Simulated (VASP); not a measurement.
Input of a VASP 6.6.1 run:

The input INCAR:

```
ALGO = Normal ; EDIFF = 1E-6
ENCUT = 600 ; GGA = PE
GGA_COMPAT = False ; ISIF = 2
ISMEAR = 0 ; IVDW = 12
LASPH = True ; LCHARG = True
LELF = True ; LREAL = False
LVHAR = True ; LWAVE = False
NBANDS = 9 ; NELM = 120
PREC = Accurate ; SIGMA = 0.1
```

Contents of KPOINTS:

```
k-points
0
Gamma
  21 21 12
```

Contents of POSCAR:

```
Be
1.0
    2.1674384659      0.0000000000      0.0000000000
   -1.0837192330      1.8770567726      0.0000000000
    0.0000000000      0.0000000000      3.4333730258
Be
2
Direct
    0.3333333333      0.6666666667      0.2500000000
    0.6666666667      0.3333333333      0.7500000000
```

Potentials or basis: VASP PAW PBE potentials, release 64 (Be).

Command:

```console
$ cat potpaw_PBE.64/Be/POTCAR > POTCAR
$ mpirun -np 1 vasp_std > vasp.out
```

Predict the band gap on the k mesh.

zero (bands 2 and 3 overlap by 2.22 eV).

Estimate the dispersion energy per atom.

-0.404 eV.

Stress tensor (GPa, compression positive):
```
9.33 0.00 0.00
0.00 9.33 0.00
0.00 0.00 9.49
```

Caveat: the cell stands under pressure.

Run time: the PBE+D3(BJ) single point behind this (2 atoms in its input) needed 29 s (wall time) on one MPI rank of Intel Xeon 8481C. The host was shared with other jobs, which can slow a run.
